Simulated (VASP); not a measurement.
# Mn (P6_3/mmc) in VASP: further runs

The runs below take Mn through single point, with PBEsol.

All numbers are computed with VASP 6.6.1; they aren't measurements. Logs are shortened: lines on timing, memory, paths and dates and some standing lists are left out, and cuts for length are marked.

### 1 The cell of the first run

The structure is hexagonal, space group P6_3/mmc (No. 194). The conventional cell has a = 2.453 Å, b = 2.453 Å, c = 7.917 Å, α = 90.00°, β = 90.00°, γ = 120.00°. Mn (site symmetry -3m) has 12 Mn at 2.43 to 2.45 Å within 3.2 Å. Within 3.2 Å of Mn (site symmetry -6m2) lie 12 Mn at 2.43 to 2.45 Å.

This isn't the form of Mn at room conditions, which is a 58-atom cubic cell.

### 2 Single point, PBEsol

INCAR

```
SYSTEM = Mn
PREC = Accurate
ENCUT = 520
EDIFF = 1E-6
ISMEAR = 0
SIGMA = 0.1
LREAL = .False.
LASPH = .True.
NELM = 60
ALGO = Fast
ISIF = 2
LWAVE = .False.
LCHARG = .False.
GGA = PS
NBANDS = 34
```

KPOINTS

```
regular mesh
0
Gamma
  21 21 5
  0 0 0
```

POSCAR

```
Mn
1.0
    2.4534737123      0.0000000000      0.0000000000
   -1.2267368562      2.1247705624      0.0000000000
    0.0000000000      0.0000000000      7.9170376089
Mn
4
Direct
    0.0000000000      0.0000000000      0.0000000000
    0.3333333333      0.6666666667      0.2500000000
    0.0000000000      0.0000000000      0.5000000000
    0.6666666667      0.3333333333      0.7500000000
```

Potentials or basis: VASP PAW PBE potentials, release 64 (Mn_pv).

Launch:

```sh
$ cat potpaw_PBE.64/Mn_pv/POTCAR > POTCAR
$ mpirun -np 1 vasp_std > vasp.out
```

OUTCAR:

```text
SYSTEM = Mn
   PREC = Accurate
   ENCUT = 520
   EDIFF = 1E-6
   ISMEAR = 0
   LREAL = .False.
   LASPH = .True.
   NELM = 60
   ISIF = 2
   GGA = PS

 ion  position               nearest neighbor table
   1  0.000  0.000  0.000-   2 2.43   4 2.43   4 2.43   2 2.43   4 2.43   2 2.43
   2  0.333  0.667  0.250-   1 2.43   3 2.43   1 2.43   3 2.43   1 2.43   3 2.43
   3  0.000  0.000  0.500-   2 2.43   4 2.43   4 2.43   2 2.43   4 2.43   2 2.43
   4  0.667  0.333  0.750-   1 2.43   3 2.43   1 2.43   3 2.43   1 2.43   3 2.43

  LATTYP: Found a hexagonal cell.
 ALAT       =     2.4534737123
 C/A-ratio  =     3.2268687328

  Lattice vectors:

 A1 = (   2.4534737123,   0.0000000000,   0.0000000000)
 A2 = (  -1.2267368562,   2.1247705624,   0.0000000000)
 A3 = (   0.0000000000,   0.0000000000,   7.9170376089)

Analysis of symmetry for initial positions (statically):
=====================================================================
 Subroutine PRICEL returns:
 Original cell was already a primitive cell.

 Routine SETGRP: Setting up the symmetry group for a
 hexagonal supercell.

 Subroutine GETGRP returns: Found 24 space group operations
 (whereof 12 operations were pure point group operations)
 out of a pool of 24 trial point group operations.

The static configuration has the point symmetry D_3d.
 The point group associated with its full space group is D_6h.

Analysis of symmetry for dynamics (positions and initial velocities):
=====================================================================
 Subroutine PRICEL returns:
 Original cell was already a primitive cell.

 Routine SETGRP: Setting up the symmetry group for a
 hexagonal supercell.

 Subroutine GETGRP returns: Found 24 space group operations
 (whereof 12 operations were pure point group operations)
 out of a pool of 24 trial point group operations.

The dynamic configuration has the point symmetry D_3d.
 The point group associated with its full space group is D_6h.

 Subroutine INISYM returns: Found 24 space group operations
 (whereof 12 operations are pure point group operations),
 and found     1 'primitive' translations

----------------------------------------------------------------------------------------

                                     Primitive cell

  volume of cell :      41.2721

  direct lattice vectors                    reciprocal lattice vectors
     2.453473712  0.000000000  0.000000000     0.407585374  0.235319525  0.000000000
    -1.226736856  2.124770562  0.000000000     0.000000000  0.470639050  0.000000000
     0.000000000  0.000000000  7.917037609     0.000000000  0.000000000  0.126309871

  length of vectors
     2.453473712  2.453473712  7.917037609     0.470639051  0.470639050  0.126309871

  position of ions in fractional coordinates (direct lattice)
     0.000000000  0.000000000  0.000000000
     0.333333333  0.666666667  0.250000000
     0.000000000  0.000000000  0.500000000
     0.666666667  0.333333333  0.750000000

  ion indices of the primitive-cell ions
   primitive index   ion index
                 1           1
                 2           2
                 3           3
                 4           4

----------------------------------------------------------------------------------------

 KPOINTS: regular mesh

Automatic generation of k-mesh.
 Grid dimensions read from file:
 generate k-points for:   21   21    5

 Generating k-lattice:

  Cartesian coordinates                     Fractional coordinates (reciprocal lattice)
     0.019408827  0.011205692  0.000000000     0.047619048  0.000000000  0.000000000
     0.000000000  0.022411383  0.000000000     0.000000000  0.047619048  0.000000000
     0.000000000  0.000000000  0.025261974     0.000000000  0.000000000  0.200000000

  Length of vectors
     0.022411383  0.022411383  0.025261974

  Shift w.r.t. Gamma in fractional coordinates (k-lattice)
     0.000000000  0.000000000  0.000000000

 Subroutine IBZKPT returns following result:
 ===========================================

 Found    144 irreducible k-points:

 Following reciprocal coordinates:
            Coordinates               Weight
  0.000000  0.000000  0.000000      1.000000
  0.047619  0.000000  0.000000      6.000000
  0.095238  0.000000  0.000000      6.000000
  0.142857 -0.000000  0.000000      6.000000
  0.190476  0.000000  0.000000      6.000000
  0.238095  0.000000  0.000000      6.000000
[... 16 lines left out ...]
  0.142857  0.095238  0.000000     12.000000
  0.190476  0.095238  0.000000     12.000000
 [... further k-points ...]
   k-points           NKPTS =    144   k-points in BZ     NKDIM =    144   number of bands    NBANDS=     34
   number of dos      NEDOS =    301   number of ions     NIONS =      4
   total plane-waves  NPLWV =  19440
   dimension x,y,z NGX =    18 NGY =   18 NGZ =   60
   dimension x,y,z NGXF=    36 NGYF=   36 NGZF=  120
   ions per type =               4
   NGX,Y,Z   is equivalent  to a cutoff of  12.20, 12.20, 12.60 a.u.
   NGXF,Y,Z  is equivalent  to a cutoff of  24.39, 24.39, 25.20 a.u.
 SYSTEM =  Mn
   PREC   = accura    normal or accurate (medium, high low for compatibility)
   ISTART =      0    job   : 0-new  1-cont  2-samecut
   ICHARG =      2    charge: 1-file 2-atom 10-const
   ISPIN  =      1    spin polarized calculation?
   LNONCOLLINEAR =      F non collinear calculations
   LSORBIT =      F    spin-orbit coupling
   LASPH  =      T    aspherical Exc in radial PAW
   ENCUT  =  520.0 eV  38.22 Ry    6.18 a.u.   4.56  4.56 14.72*2*pi/ulx,y,z
   NELM   =     60;   NELMIN=  2; NELMDL= -5     # of ELM steps
   EDIFF  = 0.1E-05   stopping-criterion for ELM
   LREAL  =      F    real-space projection
   EDIFFG = 0.1E-04   stopping-criterion for IOM
   NSW    =      0    number of steps for IOM
   IBRION =     -1    ionic relax: 0-MD 1-quasi-New 2-CG
   NFREE  =      0    steps in history (QN), initial steepest desc. (CG)
   ISIF   =      2    stress and relaxation
   ISYM   =      2    0-nonsym 1-usesym 2-fastsym
   POTIM  = 0.5000    time-step for ionic-motion
   TEBEG  =    0.0;   TEEND  =   0.0 temperature during run
   PSTRESS=    0.0 pullay stress
   NELECT =      52.0000    total number of electrons
   NUPDOWN=      -1.0000    fix difference up-down
   EMIN   =  10.00;   EMAX   =-10.00  energy-range for DOS
   EFERMI =   0.00;   METHOD = LEGACY
   ISMEAR =     0;   SIGMA  =   0.10  broadening in eV -4-tet -1-fermi 0-gaus
   EFERMI_NEDOS =   21; number of points for ismear=-14 and -15
   IALGO  =     68    algorithm
   IMIX   =      4    mixing-type and parameters
     AMIX     =   0.40;   BMIX     =  1.00
     AMIX_MAG =   1.60;   BMIX_MAG =  1.00
  volume/ion in A,a.u.               =      10.32        69.63
  Fermi-wavevector in a.u.,A,eV,Ry     =   1.768169  3.341356 42.537572  3.126423
  Thomas-Fermi vector in A             =   2.835410
   LORBIT       =      0    0 simple, 1 ext, 2 COOP (PROOUT), +10 PAW based schemes
   GGA     = PS    functional components
   LHFCALC =     F    Hartree Fock is set to
   AEXX    =    0.0000 exact exchange contribution
   IVDW    =     0    specifies the selected vdW correction
   LEPSILON=     F    determine dielectric tensor
   LRPA    =     F    only Hartree local field effects (RPA)
 non-spin polarized calculation
 RMM-DIIS sequential band-by-band and
 Gauss-broadening in eV      SIGMA  =   0.10
  energy-cutoff  :      520.00
  volume of cell :       41.27
 maximum number of plane-waves:      1138
   NGX =  9   NGY =  9   NGZ = 29

 number of electron      52.0000036 magnetization

 Free energy of the ion-electron system (eV)
  ---------------------------------------------------
  ext. energy  EPLUGINS =         0.00000000
  ---------------------------------------------------
  free energy    TOTEN  =       -38.84095130 eV

  energy without entropy =      -38.81648249  energy(sigma->0) =      -38.82871690

 E-fermi :  10.8541     XC(G=0): -14.4380

 val. band max:       10.8537010194   @ k =   0.2857   0.1429   0.0000
 cond. band min:      10.8544428803   @ k =   0.1429   0.0476   0.2000
 fundamental gap:      0.0007418608
 Fermi energy:        10.8541061208

 k-point     1 :       0.0000    0.0000    0.0000
  band No.  band energies     occupation
      1     -37.4300      2.00000
      2     -37.0272      2.00000
      3     -36.9459      2.00000
      4     -36.6494      2.00000
      5     -36.6494      2.00000
      6     -36.5940      2.00000
[... 26 lines left out ...]
     33      12.0693      0.00000
     34      12.0693      0.00000

 k-point     2 :       0.0476    0.0000    0.0000
  band No.  band energies     occupation
      1     -37.4234      2.00000
      2     -37.0287      2.00000
      3     -36.9481      2.00000
      4     -36.6637      2.00000
      5     -36.6541      2.00000
      6     -36.6049      2.00000
[... 26 lines left out ...]
     33      12.0626      0.00000
     34      12.0989      0.00000

 k-point     3 :       0.0952    0.0000    0.0000
  band No.  band energies     occupation
      1     -37.4041      2.00000
      2     -37.0341      2.00000
      3     -36.9564      2.00000
      4     -36.7047      2.00000
      5     -36.6675      2.00000
      6     -36.6355      2.00000
[... 26 lines left out ...]
     33      12.0455      0.00000
     34      12.1910      0.00000
[... 704 lines left out ...]
 k-point    23 :       0.1429    0.0952    0.0000
  band No.  band energies     occupation
      1     -37.3151      2.00000
      2     -37.0825      2.00000
      3     -37.0270      2.00000
      4     -36.8626      2.00000
      5     -36.7933      2.00000
      6     -36.7482      2.00000
[... 26 lines left out ...]
     33      12.2755      0.00000
     34      12.6367      0.00000

 k-point    24 :       0.1905    0.0952    0.0000
  band No.  band energies     occupation
      1     -37.2689      2.00000
      2     -37.1216      2.00000
      3     -37.0827      2.00000
      4     -36.9378      2.00000
      5     -36.8838      2.00000
      6     -36.7753      2.00000
[... 26 lines left out ...]
     33      12.4056      0.00000
     34      12.8730      0.00000

 [... further k-points ...]

------------------------ aborting loop because EDIFF is reached ----------------------------------------

  FORCE on cell =-STRESS in cart. coord.  units (eV):
  Direction    XX          YY          ZZ          XY          YZ          ZX
  --------------------------------------------------------------------------------------
  -------------------------------------------------------------------------------------
  Total       -0.0075845     -0.0075845     -0.0394722      0.0000000     -0.0000000      0.0000000
  in kB       -0.2944302     -0.2944302     -1.5323087      0.0000000     -0.0000000      0.0000000
  external PRESSURE =      -0.7070564 kB  Pullay stress =       0.0000000 kB

 VOLUME and BASIS-vectors are now :
 -----------------------------------------------------------------------------
  energy-cutoff  :      520.00
  volume of cell :       41.27
      direct lattice vectors                 reciprocal lattice vectors
     2.453473712  0.000000000  0.000000000     0.407585374  0.235319525  0.000000000
    -1.226736856  2.124770562  0.000000000     0.000000000  0.470639050  0.000000000
     0.000000000  0.000000000  7.917037609     0.000000000  0.000000000  0.126309871

 POSITION                                       TOTAL-FORCE (eV/Angst)
 -----------------------------------------------------------------------------------
      0.00000      0.00000      0.00000        -0.000000      0.000000     -0.000000
     -0.00000      1.41651      1.97926        -0.000000     -0.000000     -0.000000
      0.00000      0.00000      3.95852        -0.000000      0.000000     -0.000000
      1.22674      0.70826      5.93778         0.000000      0.000000      0.000000
 -----------------------------------------------------------------------------------
    total drift:                                0.000000     -0.000000      0.000000

  FREE ENERGIE OF THE ION-ELECTRON SYSTEM (eV)
  ---------------------------------------------------
  free  energy   TOTEN  =       -38.8409513019 eV

  energy  without entropy=      -38.8164824913  energy(sigma->0) =      -38.82871690
```

It took 3.4 min on 1 thread of Intel Xeon 8259CL, shared host; peak memory 0.26 GiB.

Results:

```
Free energy            : -38.8410 eV
Pressure               : -0.1 GPa
Band gap on the k mesh : zero (bands 26 and 27 overlap by 2.23 eV)
```

Caveat: the PAW data sets were made with another functional, which shifts forces and pressure a little; the run has no spin polarisation. Spin polarisation is off, so any magnetic state and its effect on volume and gap are missing.

### 3 Single point, PBEsol

This run uses another cell than the first one: it holds 6 atoms, not 4.

INCAR

```
SYSTEM = Mn
PREC     = Accurate       ! precision mode
ENCUT    = 520            ! plane-wave cutoff, eV
EDIFF    = 1E-7           ! SCF threshold, eV
ISMEAR   = 0              ! smearing method
SIGMA    = 0.1            ! smearing width, eV
LREAL    = .False.        ! projectors in reciprocal space
LASPH    = .True.         ! aspherical terms in the spheres
NELM     = 80             ! most SCF steps
ALGO     = Fast           ! electronic algorithm
ISIF     = 2              ! what is computed and relaxed
LWAVE    = .False.        ! write WAVECAR
LCHARG   = .True.         ! write CHGCAR
GGA      = PS             ! functional
LELF     = .True.         ! ELF
LVHAR    = .True.       
NBANDS   = 48             ! bands
```

KPOINTS

```
regular mesh
0
Gamma
  21 21 4
  0 0 0
```

POSCAR

```
Mn
1.0
    2.4533950649      0.0000000000      0.0000000000
   -1.2266975324      2.1247024517      0.0000000000
    0.0000000000      0.0000000000     11.8984551471
Mn
6
Direct
    0.0000000000      0.0000000000      0.0000000000
    0.3333333333      0.6666666667      0.1668732382
    0.6666666667      0.3333333333      0.3331267618
    0.0000000000      0.0000000000      0.5000000000
    0.6666666667      0.3333333333      0.6668732382
    0.3333333333      0.6666666667      0.8331267618
```

Potentials or basis: VASP PAW PBE potentials, release 64 (Mn_pv).

Launch:

```sh
$ cat potpaw_PBE.64/Mn_pv/POTCAR > POTCAR
$ mpirun -np 1 vasp_std > vasp.out
```

It took 8.9 min on 1 thread of Intel Xeon 8259CL, shared host; peak memory 0.38 GiB.

Results (log left out):

```
Free energy            : -58.1840 eV
Pressure               : -0.1 GPa
Largest force          : 0.003 eV/Å
Band gap on the k mesh : zero (bands 39 and 40 overlap by 2.46 eV)
```

Forces on the atoms (eV/Å):
```
Mn   0.000  0.000  0.000
Mn   0.000  0.000 -0.003
Mn   0.000  0.000  0.003
Mn   0.000  0.000  0.000
Mn   0.000  0.000 -0.003
Mn   0.000  0.000  0.003
```

Levels at points of the mesh, in eV from the Fermi level:
```
           k point  band 34  band 35  band 36  band 37  band 38  band 39  band 40  band 41  band 42  band 43
(0.00, 0.00, 0.00)    -1.19    -1.11    -1.05    -1.05    -0.92    -0.92    -0.75    -0.75     0.36     0.36
(0.00, 0.00, 0.50)    -1.05    -1.05    -1.05    -0.88    -0.88    -0.88    -0.88    -0.08    -0.08     0.39
```

Caveat: the PAW data sets were made with another functional, which shifts forces and pressure a little; the run has no spin polarisation. Spin polarisation is off, so any magnetic state and its effect on volume and gap are missing.
